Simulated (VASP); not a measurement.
# MgO in VASP: notebook

The runs below take MgO through single point, with PBE+D3(BJ).

All numbers are computed with VASP 6.6.1; they aren't measurements. Logs are shortened: lines on timing, memory, paths and dates and some standing lists are left out, and cuts for length are marked.

## (1) The cell of the first run

The cell holds a slab with vacuum, 4 atoms: a = 3.295 Å, b = 3.295 Å, c = 17.500 Å, α = 90.00°, β = 90.00°, γ = 120.00°.

## (2) Single point, PBE+D3(BJ)

Input file INCAR:

```
SYSTEM = MgO
PREC = Accurate
ENCUT = 520
EDIFF = 1E-6
ISMEAR = 0
SIGMA = 0.05
LREAL = .FALSE.
LASPH = .TRUE.
NELM = 120
ALGO = Normal
ISIF = 2
LWAVE = .FALSE.
LCHARG = .TRUE.
LDIPOL = .TRUE.
IDIPOL = 3
DIPOL = 0.5 0.5 0.383
GGA = PE
IVDW = 12
LELF = .TRUE.
LVHAR = .TRUE.
LVACPOTAV = .TRUE.
NBANDS = 16
GGA_COMPAT = .FALSE.
NELMDL = -8
```

Input file KPOINTS:

```
regular mesh
0
G
  9 9 1
  0 0 0
```

Input file POSCAR:

```
MgO
1.0
    3.2945170974      0.0000000000      0.0000000000
   -1.6472585487      2.8531354995      0.0000000000
    0.0000000000      0.0000000000     17.5000000000
Mg O
2 2
Direct
    0.3333333333      0.6666666667      0.2571428571
    0.6666666667      1.3333333333      0.5085714286
    0.6666666667      0.3333333333      0.2571428571
    1.0000000000      1.0000000000      0.5085714286
```

Potentials or basis: VASP PAW PBE potentials, release 64 (Mg, O).

Run with:

```bash
cat potpaw_PBE.64/Mg/POTCAR potpaw_PBE.64/O/POTCAR > POTCAR
mpirun -np 1 vasp_std > vasp.out
```

OUTCAR:

```text
SYSTEM = MgO
   PREC = Accurate
   ENCUT = 520
   EDIFF = 1E-6
   ISMEAR = 0
   LREAL = .FALSE.
   LASPH = .TRUE.
   NELM = 120
   ISIF = 2
   GGA = PE
   IVDW = 12
   NELMDL = -8
 IVDW          = 12

 ion  position               nearest neighbor table
   1  0.333  0.667  0.257-   3 1.90   3 1.90   3 1.90
   2  0.667  0.333  0.509-   4 1.90   4 1.90   4 1.90
   3  0.667  0.333  0.257-   1 1.90   1 1.90   1 1.90
   4  0.000  0.000  0.509-   2 1.90   2 1.90   2 1.90

  LATTYP: Found a hexagonal cell.
 ALAT       =     3.2945170974
 C/A-ratio  =     5.3118558753

  Lattice vectors:

 A1 = (   3.2945170974,   0.0000000000,   0.0000000000)
 A2 = (  -1.6472585487,   2.8531354995,   0.0000000000)
 A3 = (   0.0000000000,   0.0000000000,  17.5000000000)

Analysis of symmetry for initial positions (statically):
=====================================================================
 Subroutine PRICEL returns:
 Original cell was already a primitive cell.

 Routine SETGRP: Setting up the symmetry group for a
 hexagonal supercell.

 Subroutine GETGRP returns: Found  6 space group operations
 (whereof  6 operations were pure point group operations)
 out of a pool of 24 trial point group operations.

The static configuration has the point symmetry C_3v.

Analysis of symmetry for dynamics (positions and initial velocities):
=====================================================================
 Subroutine PRICEL returns:
 Original cell was already a primitive cell.

 Routine SETGRP: Setting up the symmetry group for a
 hexagonal supercell.

 Subroutine GETGRP returns: Found  6 space group operations
 (whereof  6 operations were pure point group operations)
 out of a pool of 24 trial point group operations.

The dynamic configuration has the point symmetry C_3v.

 Subroutine INISYM returns: Found  6 space group operations
 (whereof  6 operations are pure point group operations),
 and found     1 'primitive' translations

----------------------------------------------------------------------------------------

                                     Primitive cell

  volume of cell :     164.4948

  direct lattice vectors                    reciprocal lattice vectors
     3.294517097  0.000000000  0.000000000     0.303534621  0.175245795  0.000000000
    -1.647258549  2.853135500  0.000000000     0.000000000  0.350491591  0.000000000
     0.000000000  0.000000000 17.500000000     0.000000000  0.000000000  0.057142857

  length of vectors
     3.294517097  3.294517097 17.500000000     0.350491591  0.350491591  0.057142857

  position of ions in fractional coordinates (direct lattice)
     0.333333333  0.666666667  0.257142857
     0.666666667  0.333333333  0.508571429
     0.666666667  0.333333333  0.257142857
     0.000000000  0.000000000  0.508571429

  ion indices of the primitive-cell ions
   primitive index   ion index
                 1           1
                 2           2
                 3           3
                 4           4

----------------------------------------------------------------------------------------

 KPOINTS: regular mesh

Automatic generation of k-mesh.
 Grid dimensions read from file:
 generate k-points for:    9    9    1

 Generating k-lattice:

  Cartesian coordinates                     Fractional coordinates (reciprocal lattice)
     0.033726069  0.019471755  0.000000000     0.111111111  0.000000000  0.000000000
     0.000000000  0.038943510  0.000000000     0.000000000  0.111111111  0.000000000
     0.000000000  0.000000000  0.057142857     0.000000000  0.000000000  1.000000000

  Length of vectors
     0.038943510  0.038943510  0.057142857

  Shift w.r.t. Gamma in fractional coordinates (k-lattice)
     0.000000000  0.000000000  0.000000000

 Subroutine IBZKPT returns following result:
 ===========================================

 Found     12 irreducible k-points:

 Following reciprocal coordinates:
            Coordinates               Weight
  0.000000  0.000000  0.000000      1.000000
  0.111111  0.000000  0.000000      6.000000
  0.222222  0.000000  0.000000      6.000000
  0.333333 -0.000000  0.000000      6.000000
  0.444444  0.000000  0.000000      6.000000
  0.111111  0.111111  0.000000      6.000000
  0.222222  0.111111  0.000000     12.000000
  0.333333  0.111111  0.000000     12.000000
  0.444444  0.111111  0.000000      6.000000
  0.222222  0.222222  0.000000      6.000000
  0.333333  0.222222  0.000000     12.000000
  0.333333  0.333333  0.000000      2.000000
   k-points           NKPTS =     12   k-points in BZ     NKDIM =     12   number of bands    NBANDS=     16
   number of dos      NEDOS =    301   number of ions     NIONS =      4
   total plane-waves  NPLWV = 109760
   dimension x,y,z NGX =    28 NGY =   28 NGZ =  140
   dimension x,y,z NGXF=    56 NGYF=   56 NGZF=  280
   ions per type =               2   2
   NGX,Y,Z   is equivalent  to a cutoff of  14.13, 14.13, 13.30 a.u.
   NGXF,Y,Z  is equivalent  to a cutoff of  28.26, 28.26, 26.60 a.u.
 SYSTEM =  MgO
   PREC   = accura    normal or accurate (medium, high low for compatibility)
   ISTART =      0    job   : 0-new  1-cont  2-samecut
   ICHARG =      2    charge: 1-file 2-atom 10-const
   ISPIN  =      1    spin polarized calculation?
   LNONCOLLINEAR =      F non collinear calculations
   LSORBIT =      F    spin-orbit coupling
   LASPH  =      T    aspherical Exc in radial PAW
   ENCUT  =  520.0 eV  38.22 Ry    6.18 a.u.   6.13  6.13 32.54*2*pi/ulx,y,z
   NELM   =    120;   NELMIN=  2; NELMDL= -8     # of ELM steps
   EDIFF  = 0.1E-05   stopping-criterion for ELM
   LREAL  =      F    real-space projection
   EDIFFG = 0.1E-04   stopping-criterion for IOM
   NSW    =      0    number of steps for IOM
   IBRION =     -1    ionic relax: 0-MD 1-quasi-New 2-CG
   NFREE  =      0    steps in history (QN), initial steepest desc. (CG)
   ISIF   =      2    stress and relaxation
   ISYM   =      2    0-nonsym 1-usesym 2-fastsym
   POTIM  = 0.5000    time-step for ionic-motion
   TEBEG  =    0.0;   TEEND  =   0.0 temperature during run
   PSTRESS=    0.0 pullay stress
   NELECT =      16.0000    total number of electrons
   NUPDOWN=      -1.0000    fix difference up-down
   EMIN   =  10.00;   EMAX   =-10.00  energy-range for DOS
   EFERMI =   0.00;   METHOD = LEGACY
   ISMEAR =     0;   SIGMA  =   0.05  broadening in eV -4-tet -1-fermi 0-gaus
   EFERMI_NEDOS =   21; number of points for ismear=-14 and -15
   IALGO  =     38    algorithm
   IMIX   =      4    mixing-type and parameters
     AMIX     =   0.40;   BMIX     =  1.00
     AMIX_MAG =   1.60;   BMIX_MAG =  1.00
  volume/ion in A,a.u.               =      41.12       277.52
  Fermi-wavevector in a.u.,A,eV,Ry     =   0.752889  1.422753  7.712345  0.566841
  Thomas-Fermi vector in A             =   1.850203
   LORBIT       =      0    0 simple, 1 ext, 2 COOP (PROOUT), +10 PAW based schemes
   GGA     = PE    functional components
   LHFCALC =     F    Hartree Fock is set to
   AEXX    =    0.0000 exact exchange contribution
   IVDW    =    12    specifies the selected vdW correction
   LEPSILON=     F    determine dielectric tensor
   LRPA    =     F    only Hartree local field effects (RPA)
 non-spin polarized calculation
 Gauss-broadening in eV      SIGMA  =   0.05
  energy-cutoff  :      520.00
  volume of cell :      164.49
 maximum number of plane-waves:      4470
 NGX is ok and might be reduce to    28
   NGX = 13   NGY = 13   NGZ = 65

 dipolmoment           0.000000      0.000000     -0.000002 electrons x Angstroem

 number of electron      15.9999999 magnetization

 dipolmoment           0.000000      0.000000      0.001293 electrons x Angstroem

 Free energy of the ion-electron system (eV)
  ---------------------------------------------------
  ext. energy  EPLUGINS =         0.00000000
  ---------------------------------------------------
  free energy    TOTEN  =       -21.98075842 eV

  energy without entropy =      -21.98075842  energy(sigma->0) =      -21.98075842

 E-fermi :  -3.4362     XC(G=0):  -3.8666

 val. band max:       -3.6512988851   @ k =   0.3333   0.3333   0.0000
 cond. band min:      -0.6343937706   @ k =   0.0000   0.0000   0.0000
 fundamental gap:      3.0169051145
 Fermi energy:        -3.4362078563

 k-point     1 :       0.0000    0.0000    0.0000
  band No.  band energies     occupation
      1     -19.0215      2.00000
      2     -18.9975      2.00000
      3      -4.7986      2.00000
      4      -4.4527      2.00000
      5      -3.9991      2.00000
      6      -3.9991      2.00000
[... 8 lines left out ...]
     15       4.9058      0.00000
     16       7.6445      0.00000

 k-point     2 :       0.1111    0.0000    0.0000
  band No.  band energies     occupation
      1     -18.9753      2.00000
      2     -18.9515      2.00000
      3      -4.7035      2.00000
      4      -4.3932      2.00000
      5      -4.3181      2.00000
      6      -4.2799      2.00000
[... 8 lines left out ...]
     15       5.1417      0.00000
     16       7.8328      0.00000

 k-point     3 :       0.2222    0.0000    0.0000
  band No.  band energies     occupation
      1     -18.8560      2.00000
      2     -18.8325      2.00000
      3      -5.0000      2.00000
      4      -4.9583      2.00000
      5      -4.4262      2.00000
      6      -4.1618      2.00000
[... 8 lines left out ...]
     15       5.7854      0.00000
     16       7.8829      0.00000
[... 134 lines left out ...]
 k-point    11 :       0.3333    0.2222    0.0000
  band No.  band energies     occupation
      1     -18.5828      2.00000
      2     -18.5598      2.00000
      3      -5.6636      2.00000
      4      -5.6327      2.00000
      5      -4.8107      2.00000
      6      -4.7867      2.00000
[... 8 lines left out ...]
     15       6.3639      0.00000
     16       6.5545      0.00000

 k-point    12 :       0.3333    0.3333    0.0000
  band No.  band energies     occupation
      1     -18.5583      2.00000
      2     -18.5354      2.00000
      3      -5.3519      2.00000
      4      -5.3361      2.00000
      5      -5.2575      2.00000
      6      -5.2404      2.00000
[... 8 lines left out ...]
     15       5.7237      0.00000
     16       7.0815      0.00000

------------------------ aborting loop because EDIFF is reached ----------------------------------------

 Edisp (eV)   -0.40363

 E8    (eV) :    -0.1620

  FORCE on cell =-STRESS in cart. coord.  units (eV):
  Direction    XX          YY          ZZ          XY          YZ          ZX
  --------------------------------------------------------------------------------------
  -------------------------------------------------------------------------------------
  Total      -0.11378    -0.11378    -0.44351    -0.00000     0.00000     0.00000
  in kB      -1.10821    -1.10821    -4.31974    -0.00000     0.00000     0.00000
  external pressure =       -2.18 kB  Pullay stress =        0.00 kB

 VOLUME and BASIS-vectors are now :
 -----------------------------------------------------------------------------
  energy-cutoff  :      520.00
  volume of cell :      164.49
      direct lattice vectors                 reciprocal lattice vectors
     3.294517097  0.000000000  0.000000000     0.303534621  0.175245795  0.000000000
    -1.647258549  2.853135500  0.000000000     0.000000000  0.350491591  0.000000000
     0.000000000  0.000000000 17.500000000     0.000000000  0.000000000  0.057142857

 POSITION                                       TOTAL-FORCE (eV/Angst)
 -----------------------------------------------------------------------------------
     -0.00000      1.90209      4.50000         0.000000      0.000000      0.080275
      1.64726      0.95105      8.90000        -0.000000      0.000000     -0.087129
      1.64726      0.95105      4.50000        -0.000000     -0.000000      0.009436
      0.00000      0.00000      8.90000         0.000000      0.000000     -0.002582
 -----------------------------------------------------------------------------------
    total drift:                               -0.000000      0.000000      0.000352

  FREE ENERGIE OF THE ION-ELECTRON SYSTEM (eV)
  ---------------------------------------------------
  free  energy   TOTEN  =       -22.3843927550 eV

  energy  without entropy=      -22.3843927550  energy(sigma->0) =      -22.38439275

 vacuum level on the upper side and lower side of the slab         1.893         1.868
```

Run time: 68 s. Hardware: 1 thread of AMD EPYC 7R43 (Zen 3), shared host; peak memory 0.28 GiB.

What came out:

```yaml
Free_energy: -22.3844 eV
Largest_force: 0.087 eV/Å
Band_gap_on_the_k_mesh: 3.02 eV, indirect (least direct gap 3.34 eV)
Dispersion_energy_per_atom: -0.101 eV
```

Forces on the atoms (eV/Å):
```
Mg   0.000  0.000  0.080
Mg   0.000  0.000 -0.087
O    0.000  0.000  0.009
O    0.000  0.000 -0.003
```

## (3) Single point, PBE+D3(BJ)

Input file INCAR:

```
PREC = Accurate
ENCUT = 520
EDIFF = 1E-6
ISMEAR = 0
SIGMA = 0.05
LREAL = F
LASPH = T
NELM = 120
ALGO = Normal
ISIF = 2
LWAVE = F
LCHARG = F
LDIPOL = T
IDIPOL = 3
DIPOL = 0.5 0.5 0.383
GGA = PE
IVDW = 12
NBANDS = 16
GGA_COMPAT = F
NELMDL = -8
```

Input file KPOINTS:

```
Automatic mesh
0
Gamma
  9 9 1
```

POSCAR is that of step 2.

Potentials or basis: VASP PAW PBE potentials, release 64 (Mg, O).

Run with:

```bash
cat potpaw_PBE.64/Mg/POTCAR potpaw_PBE.64/O/POTCAR > POTCAR
mpirun -np 1 vasp_std > vasp.out
```

It took 65 s on 1 thread of AMD EPYC 7R43 (Zen 3), shared host; peak memory 0.28 GiB.

It converged, with:

* Free energy: -22.3844 eV
* Largest force: 0.087 eV/Å
* Band gap on the k mesh: 3.02 eV, indirect (least direct gap 3.34 eV)
* Dispersion energy per atom: -0.101 eV

Forces on the atoms (eV/Å):
```
Mg   0.000  0.000  0.080
Mg   0.000  0.000 -0.087
O    0.000  0.000  0.009
O    0.000  0.000 -0.003
```

Levels at points of the mesh, in eV from the valence-band top:
| k point | band 5 | band 6 | band 7 | band 8 | band 9 | band 10 | band 11 | band 12 |
| --- | --- | --- | --- | --- | --- | --- | --- | --- |
| (0.00, 0.00, 0.00) | -0.35 | -0.35 | -0.33 | -0.33 | 3.02 | 3.99 | 5.09 | 6.26 |
